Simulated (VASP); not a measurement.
# Ca (P6_3/mmc) in VASP: a series of runs

Runs on Ca. Level: PBE+D3(BJ). Tasks: single point.

Program: VASP 6.6.1. These are calculated values, not measurements. Logs are shortened: lines on timing, memory, paths and dates and some standing lists are left out, and cuts for length are marked.

## (1) The cell of the first run

The structure is hexagonal, space group P6_3/mmc (No. 194). The conventional cell has a = 4.172 Å, b = 4.172 Å, c = 13.572 Å, α = 90.00°, β = 90.00°, γ = 120.00°. Ca (site symmetry -3m) has 12 Ca at 4.16 to 4.17 Å within 5.5 Å. Within 5.5 Å of Ca (site symmetry -6m2) lie 12 Ca at 4.16 to 4.17 Å.

This isn't the form of Ca at room conditions, which is fcc.

## (2) Single point, PBE+D3(BJ)

INCAR reads:

```
PREC = Accurate
ENCUT = 500
EDIFF = 1E-6
ISMEAR = 0
SIGMA = 0.1
LREAL = F
LASPH = T
NELM = 120
ALGO = Normal
ISIF = 2
LWAVE = F
LCHARG = T
GGA = PE
IVDW = 12
LELF = T
LVHAR = T
NBANDS = 28
GGA_COMPAT = F
```

KPOINTS reads:

```
regular mesh
0
Gamma
  6 6 2
```

POSCAR reads:

```
Ca
1.0
    4.1719910932      0.0000000000      0.0000000000
   -2.0859955466      3.6130502711      0.0000000000
    0.0000000000      0.0000000000     13.5722741989
Ca
4
Direct
    0.0000000000      0.0000000000      0.0000000000
    0.3333333333      0.6666666667      0.7500000000
    0.0000000000      0.0000000000      0.5000000000
    0.6666666667      0.3333333333      0.2500000000
```

Potentials or basis: VASP PAW PBE potentials, release 64 (Ca_sv).

Started as:

```console
> cat potpaw_PBE.64/Ca_sv/POTCAR > POTCAR
> mpirun -np 1 vasp_std > vasp.out
```

OUTCAR:

```text
PREC = Accurate
   ENCUT = 500
   EDIFF = 1E-6
   ISMEAR = 0
   LREAL = F
   LASPH = T
   NELM = 120
   ISIF = 2
   GGA = PE
   IVDW = 12
 IVDW          = 12

 ion  position               nearest neighbor table
   1  0.000  0.000  0.000-
   2  0.333  0.667  0.750-
   3  0.000  0.000  0.500-
   4  0.667  0.333  0.250-

  LATTYP: Found a hexagonal cell.
 ALAT       =     4.1719910932
 C/A-ratio  =     3.2531886803

  Lattice vectors:

 A1 = (   4.1719910932,   0.0000000000,   0.0000000000)
 A2 = (  -2.0859955466,   3.6130502711,   0.0000000000)
 A3 = (   0.0000000000,   0.0000000000,  13.5722741989)

Analysis of symmetry for initial positions (statically):
=====================================================================
 Subroutine PRICEL returns:
 Original cell was already a primitive cell.

 Routine SETGRP: Setting up the symmetry group for a
 hexagonal supercell.

 Subroutine GETGRP returns: Found 24 space group operations
 (whereof 12 operations were pure point group operations)
 out of a pool of 24 trial point group operations.

The static configuration has the point symmetry D_3d.
 The point group associated with its full space group is D_6h.

Analysis of symmetry for dynamics (positions and initial velocities):
=====================================================================
 Subroutine PRICEL returns:
 Original cell was already a primitive cell.

 Routine SETGRP: Setting up the symmetry group for a
 hexagonal supercell.

 Subroutine GETGRP returns: Found 24 space group operations
 (whereof 12 operations were pure point group operations)
 out of a pool of 24 trial point group operations.

The dynamic configuration has the point symmetry D_3d.
 The point group associated with its full space group is D_6h.

 Subroutine INISYM returns: Found 24 space group operations
 (whereof 12 operations are pure point group operations),
 and found     1 'primitive' translations

----------------------------------------------------------------------------------------

                                     Primitive cell

  volume of cell :     204.5832

  direct lattice vectors                    reciprocal lattice vectors
     4.171991093  0.000000000  0.000000000     0.239693704  0.138387225  0.000000000
    -2.085995547  3.613050271  0.000000000     0.000000000  0.276774450  0.000000000
     0.000000000  0.000000000 13.572274199     0.000000000  0.000000000  0.073679620

  length of vectors
     4.171991093  4.171991093 13.572274199     0.276774450  0.276774450  0.073679620

  position of ions in fractional coordinates (direct lattice)
     0.000000000  0.000000000  0.000000000
     0.333333333  0.666666667  0.750000000
     0.000000000  0.000000000  0.500000000
     0.666666667  0.333333333  0.250000000

  ion indices of the primitive-cell ions
   primitive index   ion index
                 1           1
                 2           2
                 3           3
                 4           4

----------------------------------------------------------------------------------------

 KPOINTS: regular mesh

Automatic generation of k-mesh.
 Grid dimensions read from file:
 generate k-points for:    6    6    2

 Generating k-lattice:

  Cartesian coordinates                     Fractional coordinates (reciprocal lattice)
     0.039948951  0.023064537  0.000000000     0.166666667  0.000000000  0.000000000
     0.000000000  0.046129075  0.000000000     0.000000000  0.166666667  0.000000000
     0.000000000  0.000000000  0.036839810     0.000000000  0.000000000  0.500000000

  Length of vectors
     0.046129075  0.046129075  0.036839810

  Shift w.r.t. Gamma in fractional coordinates (k-lattice)
     0.000000000  0.000000000  0.000000000

 Subroutine IBZKPT returns following result:
 ===========================================

 Found     14 irreducible k-points:

 Following reciprocal coordinates:
            Coordinates               Weight
  0.000000  0.000000  0.000000      1.000000
  0.166667 -0.000000  0.000000      6.000000
  0.333333  0.000000  0.000000      6.000000
  0.500000  0.000000  0.000000      3.000000
  0.166667  0.166667  0.000000      6.000000
  0.333333  0.166667  0.000000     12.000000
  0.333333  0.333333  0.000000      2.000000
  0.000000  0.000000  0.500000      1.000000
  0.166667 -0.000000  0.500000      6.000000
  0.333333  0.000000  0.500000      6.000000
  0.500000  0.000000  0.500000      3.000000
  0.166667  0.166667  0.500000      6.000000
  0.333333  0.166667  0.500000     12.000000
  0.333333  0.333333  0.500000      2.000000
   k-points           NKPTS =     14   k-points in BZ     NKDIM =     14   number of bands    NBANDS=     28
   number of dos      NEDOS =    301   number of ions     NIONS =      4
   total plane-waves  NPLWV =  90000
   dimension x,y,z NGX =    30 NGY =   30 NGZ =  100
   dimension x,y,z NGXF=    60 NGYF=   60 NGZF=  200
   ions per type =               4
   NGX,Y,Z   is equivalent  to a cutoff of  11.95, 11.95, 12.25 a.u.
   NGXF,Y,Z  is equivalent  to a cutoff of  23.91, 23.91, 24.50 a.u.
 SYSTEM =  unknown system
   PREC   = accura    normal or accurate (medium, high low for compatibility)
   ISTART =      0    job   : 0-new  1-cont  2-samecut
   ICHARG =      2    charge: 1-file 2-atom 10-const
   ISPIN  =      1    spin polarized calculation?
   LNONCOLLINEAR =      F non collinear calculations
   LSORBIT =      F    spin-orbit coupling
   LASPH  =      T    aspherical Exc in radial PAW
   ENCUT  =  500.0 eV  36.75 Ry    6.06 a.u.   7.61  7.61 24.75*2*pi/ulx,y,z
   NELM   =    120;   NELMIN=  2; NELMDL= -5     # of ELM steps
   EDIFF  = 0.1E-05   stopping-criterion for ELM
   LREAL  =      F    real-space projection
   EDIFFG = 0.1E-04   stopping-criterion for IOM
   NSW    =      0    number of steps for IOM
   IBRION =     -1    ionic relax: 0-MD 1-quasi-New 2-CG
   NFREE  =      0    steps in history (QN), initial steepest desc. (CG)
   ISIF   =      2    stress and relaxation
   ISYM   =      2    0-nonsym 1-usesym 2-fastsym
   POTIM  = 0.5000    time-step for ionic-motion
   TEBEG  =    0.0;   TEEND  =   0.0 temperature during run
   PSTRESS=    0.0 pullay stress
   NELECT =      40.0000    total number of electrons
   NUPDOWN=      -1.0000    fix difference up-down
   EMIN   =  10.00;   EMAX   =-10.00  energy-range for DOS
   EFERMI =   0.00;   METHOD = LEGACY
   ISMEAR =     0;   SIGMA  =   0.10  broadening in eV -4-tet -1-fermi 0-gaus
   EFERMI_NEDOS =   21; number of points for ismear=-14 and -15
   IALGO  =     38    algorithm
   IMIX   =      4    mixing-type and parameters
     AMIX     =   0.40;   BMIX     =  1.00
     AMIX_MAG =   1.60;   BMIX_MAG =  1.00
  volume/ion in A,a.u.               =      51.15       345.15
  Fermi-wavevector in a.u.,A,eV,Ry     =   0.950178  1.795575 12.283852  0.902838
  Thomas-Fermi vector in A             =   2.078530
   LORBIT       =      0    0 simple, 1 ext, 2 COOP (PROOUT), +10 PAW based schemes
   GGA     = PE    functional components
   LHFCALC =     F    Hartree Fock is set to
   AEXX    =    0.0000 exact exchange contribution
   IVDW    =    12    specifies the selected vdW correction
   LEPSILON=     F    determine dielectric tensor
   LRPA    =     F    only Hartree local field effects (RPA)
 non-spin polarized calculation
 Gauss-broadening in eV      SIGMA  =   0.10
  energy-cutoff  :      500.00
  volume of cell :      204.58
 maximum number of plane-waves:      5234
   NGX = 15   NGY = 15   NGZ = 49

 number of electron      39.9999998 magnetization

 Free energy of the ion-electron system (eV)
  ---------------------------------------------------
  ext. energy  EPLUGINS =         0.00000000
  ---------------------------------------------------
  free energy    TOTEN  =        -7.37314043 eV

  energy without entropy =       -7.33533476  energy(sigma->0) =       -7.35423759

 E-fermi :   1.2714     XC(G=0):  -7.1635

 val. band max:        1.2638747412   @ k =   0.3333   0.1667   0.0000
 cond. band min:       1.2870980911   @ k =   0.1667   0.1667   0.0000
 fundamental gap:      0.0232233499
 Fermi energy:         1.2714418201

 k-point     1 :       0.0000    0.0000    0.0000
  band No.  band energies     occupation
      1     -41.1998      2.00000
      2     -41.1975      2.00000
      3     -41.1966      2.00000
      4     -41.1944      2.00000
      5     -22.1935      2.00000
      6     -22.1609      2.00000
[... 20 lines left out ...]
     27       3.3266      0.00000
     28       3.4063      0.00000

 k-point     2 :       0.1667   -0.0000    0.0000
  band No.  band energies     occupation
      1     -41.1986      2.00000
      2     -41.1967      2.00000
      3     -41.1958      2.00000
      4     -41.1938      2.00000
      5     -22.1880      2.00000
      6     -22.1651      2.00000
[... 20 lines left out ...]
     27       3.3518      0.00000
     28       3.4541      0.00000

 k-point     3 :       0.3333    0.0000    0.0000
  band No.  band energies     occupation
      1     -41.1961      2.00000
      2     -41.1949      2.00000
      3     -41.1941      2.00000
      4     -41.1929      2.00000
      5     -22.1855      2.00000
      6     -22.1844      2.00000
[... 20 lines left out ...]
     27       3.0170      0.00000
     28       3.1931      0.00000

 k-point     4 :       0.5000    0.0000    0.0000
  band No.  band energies     occupation
      1     -41.1946      2.00000
      2     -41.1941      2.00000
      3     -41.1932      2.00000
      4     -41.1927      2.00000
      5     -22.1965      2.00000
      6     -22.1964      2.00000
[... 268 lines left out ...]
     27       3.1049      0.00000
     28       3.1103      0.00000

 k-point    13 :       0.3333    0.1667    0.5000
  band No.  band energies     occupation
      1     -41.1944      2.00000
      2     -41.1944      2.00000
      3     -41.1929      2.00000
      4     -41.1929      2.00000
      5     -22.1880      2.00000
      6     -22.1880      2.00000
[... 20 lines left out ...]
     27       2.7904      0.00000
     28       2.7904      0.00000

 k-point    14 :       0.3333    0.3333    0.5000
  band No.  band energies     occupation
      1     -41.1937      2.00000
      2     -41.1937      2.00000
      3     -41.1928      2.00000
      4     -41.1928      2.00000
      5     -22.1833      2.00000
      6     -22.1833      2.00000
[... 20 lines left out ...]
     27       2.2449      0.00000
     28       2.2449      0.00000

------------------------ aborting loop because EDIFF is reached ----------------------------------------

 Edisp (eV)   -0.76297

 E8    (eV) :    -0.3884

  FORCE on cell =-STRESS in cart. coord.  units (eV):
  Direction    XX          YY          ZZ          XY          YZ          ZX
  --------------------------------------------------------------------------------------
  -------------------------------------------------------------------------------------
  Total      -3.87749    -3.87749    -3.58352     0.00000    -0.00000     0.00000
  in kB     -30.36625   -30.36625   -28.06404     0.00000    -0.00000     0.00000
  external pressure =      -29.60 kB  Pullay stress =        0.00 kB

 VOLUME and BASIS-vectors are now :
 -----------------------------------------------------------------------------
  energy-cutoff  :      500.00
  volume of cell :      204.58
      direct lattice vectors                 reciprocal lattice vectors
     4.171991093  0.000000000  0.000000000     0.239693704  0.138387225  0.000000000
    -2.085995547  3.613050271  0.000000000     0.000000000  0.276774450  0.000000000
     0.000000000  0.000000000 13.572274199     0.000000000  0.000000000  0.073679620

 POSITION                                       TOTAL-FORCE (eV/Angst)
 -----------------------------------------------------------------------------------
      0.00000      0.00000      0.00000         0.000000      0.000000     -0.000000
     -0.00000      2.40870     10.17921        -0.000000      0.000000     -0.000000
      0.00000      0.00000      6.78614         0.000000      0.000000     -0.000000
      2.08600      1.20435      3.39307         0.000000     -0.000000      0.000000
 -----------------------------------------------------------------------------------
    total drift:                                0.000000     -0.000000      0.000000

  FREE ENERGIE OF THE ION-ELECTRON SYSTEM (eV)
  ---------------------------------------------------
  free  energy   TOTEN  =        -8.1361140586 eV

  energy  without entropy=       -8.0983083949  energy(sigma->0) =       -8.11721123
```

Wall time 80 s (1 thread of Intel Xeon 8259CL, shared host); peak memory 0.3 GiB.

Results:

| Item | Value |
| --- | --- |
| Free energy | -8.1361 eV |
| Pressure | -3.0 GPa |
| Band gap on the k mesh | zero (bands 20 and 21 overlap by 0.48 eV) |
| Dispersion energy per atom | -0.191 eV |

## (3) Single point, PBE+D3(BJ)

This run uses another cell than the first one, of 40.25 Å³/atom.

INCAR reads:

```
SYSTEM = Ca
PREC     = Accurate       ! precision mode
ENCUT    = 500            ! plane-wave cutoff, eV
EDIFF    = 1E-6           ! SCF threshold, eV
ISMEAR   = 0              ! smearing method
SIGMA    = 0.1            ! smearing width, eV
LREAL    = .False.        ! projectors in reciprocal space
LASPH    = .True.         ! aspherical terms in the spheres
NELM     = 120            ! most SCF steps
ALGO     = Normal         ! electronic algorithm
ISIF     = 2              ! what is computed and relaxed
LWAVE    = .False.        ! write WAVECAR
LCHARG   = .True.         ! write CHGCAR
GGA      = PE             ! functional
IVDW     = 12             ! dispersion correction
LELF     = .True.         ! ELF
LVHAR    = .True.       
NBANDS   = 28             ! bands
GGA_COMPAT= .False.
```

KPOINTS reads:

```
Automatic mesh
0
Gamma
  12 12 4
  0 0 0
```

POSCAR reads:

```
Ca
1.0
    3.8378967846      0.0000000000      0.0000000000
   -1.9189483923      3.3237161125      0.0000000000
    0.0000000000      0.0000000000     12.6200388323
Ca
4
Direct
    0.0000000000      0.0000000000      0.0000000000
    0.3333333333      0.6666666667      0.7500000000
    0.0000000000      0.0000000000      0.5000000000
    0.6666666667      0.3333333333      0.2500000000
```

Potentials or basis: VASP PAW PBE potentials, release 64 (Ca_sv).

Started as:

```console
> cat potpaw_PBE.64/Ca_sv/POTCAR > POTCAR
> mpirun -np 1 vasp_std > vasp.out
```

Run time: 3.7 min. Hardware: 1 thread of Intel Xeon 8259CL, shared host; peak memory 0.37 GiB.

The run converged. Its results:

```yaml
Free_energy: -8.6547 eV
Pressure: 0.0 GPa
Band_gap_on_the_k_mesh: zero (bands 20 and 21 overlap by 0.40 eV)
Dispersion_energy_per_atom: -0.241 eV
```

Levels at points of the mesh, in eV from the Fermi level:
```tsv
k point	band 18	band 19	band 20	band 21	band 22	band 23
(0.00, 0.00, 0.00)	-3.11	-3.11	-1.07	-0.19	1.38	1.40
(0.50, 0.00, 0.00)	-0.84	-0.73	-0.60	-0.02	0.11	0.42
(0.00, 0.00, 0.50)	-3.88	-1.99	-1.99	0.55	0.55	2.05
(0.50, 0.00, 0.50)	-0.98	-0.66	-0.66	0.06	0.06	0.45
```

## (4) Single point, PBE+D3(BJ)

This run uses another cell than the first one, of 40.25 Å³/atom.

INCAR reads:

```
ALGO     = Normal         # electronic algorithm
EDIFF    = 1E-6           # SCF threshold, eV
ENCUT    = 500            # plane-wave cutoff, eV
GGA      = PE             # functional
GGA_COMPAT= False        
ISIF     = 2              # what is computed and relaxed
ISMEAR   = 0              # smearing method
IVDW     = 12             # dispersion correction
LASPH    = True           # aspherical terms in the spheres
LCHARG   = True           # write CHGCAR
LELF     = True           # ELF
LREAL    = False          # projectors in reciprocal space
LVHAR    = True         
LWAVE    = False          # write WAVECAR
NBANDS   = 28             # bands
NELM     = 120            # most SCF steps
PREC     = Accurate       # precision mode
SIGMA    = 0.1            # smearing width, eV
```

KPOINTS reads:

```
k-points
0
Gamma
  12 12 4
```

POSCAR is that of step 3.

Started as:

```console
> cat potpaw_PBE.64/Ca_sv/POTCAR > POTCAR
> mpirun -np 1 vasp_std > vasp.out
```

Run time: 3.7 min. Hardware: 1 thread of Intel Xeon 8259CL, shared host; peak memory 0.37 GiB.

The run converged. Its results:

- Free energy: -8.6547 eV
- Pressure: 0.0 GPa
- Band gap on the k mesh: zero (bands 20 and 21 overlap by 0.40 eV)
- Dispersion energy per atom: -0.241 eV

Levels at points of the mesh, in eV from the Fermi level:
```csv
k point,band 17,band 18,band 19,band 20,band 21,band 22,band 23,band 24
"(0.00, 0.00, 0.00)",-4.15,-3.11,-3.11,-1.07,-0.19,1.38,1.40,2.26
"(0.50, 0.00, 0.00)",-1.09,-0.84,-0.73,-0.60,-0.02,0.11,0.42,0.42
"(0.00, 0.00, 0.50)",-3.88,-3.88,-1.99,-1.99,0.55,0.55,2.05,2.05
"(0.50, 0.00, 0.50)",-0.98,-0.98,-0.66,-0.66,0.06,0.06,0.45,0.45
```

The gap in the log of VASP goes by the Fermi energy; the results here count the filled bands.